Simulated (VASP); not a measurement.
Set up this calculation in VASP 6.6.1, as the native input.

* Task: single point
* Functional: PBE
* Potentials or basis: VASP PAW PBE potentials, release 64 (Ti_sv, Si)
* Cutoff: 520 eV
* k mesh: 12 × 12 × 12
* Occupations: gaussian, width 0.15 eV
* Spin: no spin polarisation
* Dipole correction: no
* Further INCAR settings: ALGO = Normal; EDIFF = 1e-06; NBANDS = 29

The structure of TiSi2 lies in POSCAR:

```
TiSi2
1.0
    1.8211775495     -6.6888137340      0.0000000000
    1.8211775495      6.6888137340      0.0000000000
    0.0000000000      0.0000000000      3.6749116313
Ti Si
2 4
Direct
    0.8968075259      0.1031924741      0.7500000000
    0.1031924741      0.8968075259      0.2500000000
    0.5591373592      0.4408626408      0.7500000000
    0.4408626408      0.5591373592      0.2500000000
    0.2498287182      0.7501712818      0.7500000000
    0.7501712818      0.2498287182      0.2500000000
```

These files were run (other wordings do the same):

INCAR

```
PREC = Accurate ; ENCUT = 520
EDIFF = 1E-6 ; ISMEAR = 0
SIGMA = 0.15 ; LREAL = False
LASPH = True ; NELM = 60
ALGO = Normal ; ISIF = 2
LWAVE = False ; LCHARG = False
GGA = PE ; NBANDS = 29
```

KPOINTS

```
regular mesh
0
Gamma
  12 12 12
```

Potentials or basis: VASP PAW PBE potentials, release 64 (Ti_sv, Si).

Run with:

```bash
$ cat potpaw_PBE.64/Ti_sv/POTCAR potpaw_PBE.64/Si/POTCAR > POTCAR
$ mpirun -np 1 vasp_std > vasp.out
```

It gave:

```json
{"Pressure": "-5.5 GPa", "Largest force": "0.185 eV/Å", "Band gap on the k mesh": "zero (bands 20 and 21 overlap by 0.93 eV)"}
```

Caveat: the stress differs along the axes, from -9 to 0 GPa.

It took 31 min on 1 thread of Intel(R) Xeon(R) Platinum 8259CL CPU @ 2.50GHz (Skylake/Cascade Lake) (shared host), peak memory 0.73 GiB.
